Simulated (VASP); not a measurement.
Wanted: the native input for a VASP 6.6.1 run.

| Item | Value |
| --- | --- |
| Task | single point |
| Functional | LDA |
| Potentials or basis | VASP PAW LDA potentials, release 64 (Ti_sv, Cd) |
| Cutoff | 520 eV |
| k mesh | 16 × 16 × 16 |
| Occupations | fermi-dirac, width 0.08 eV |
| Spin | no spin polarisation |
| Dipole correction | no |
| Further INCAR settings | ALGO = Normal; EDIFF = 1e-06; NBANDS = 25 |

The structure of Ti2Cd lies in POSCAR:

```
Ti2Cd
1.0
   -1.4038500000      1.4038500000      6.7100000000
    1.4038500000     -1.4038500000      6.7100000000
    1.4038500000      1.4038500000     -6.7100000000
Ti Cd
2 1
Direct
    0.3240000000      0.3240000000      0.0000000000
    0.6760000000      0.6760000000      0.0000000000
    0.0000000000      0.0000000000      0.0000000000
```

This cell differs from its parent crystal: equal xx and yy strain of -2 %.

These files were run (other wordings do the same):

INCAR

```
SYSTEM = Ti2Cd
  PREC = Accurate
  ENCUT = 520
  EDIFF = 1E-6
  ISMEAR = -1
  SIGMA = 0.08
  LREAL = .False.
  LASPH = .True.
  NELM = 60
  ALGO = Normal
  ISIF = 2
  LWAVE = .False.
  LCHARG = .True.
  LELF = .True.
  LVHAR = .True.
  NBANDS = 25
```

KPOINTS

```
Automatic mesh
0
Gamma
  16 16 16
  0 0 0
```

Potentials or basis: VASP PAW LDA potentials, release 64 (Ti_sv, Cd).

Command:

```bash
$ cat potpaw_LDA.64/Ti_sv/POTCAR potpaw_LDA.64/Cd/POTCAR > POTCAR
$ mpirun -np 1 vasp_std > vasp.out
```

It gave:

The pressure is -4.0 GPa, the largest force is 0.192 eV/Å and the band gap on the k mesh is zero (bands 18 and 19 overlap by 0.73 eV).

Caveat: the cell differs from its parent crystal (equal xx and yy strain of -2 %); the cell stands under tension.

Run time: 18 min on 1 thread of Intel(R) Xeon(R) 6975P-C (Granite Rapids) (shared host), peak memory 0.64 GiB.
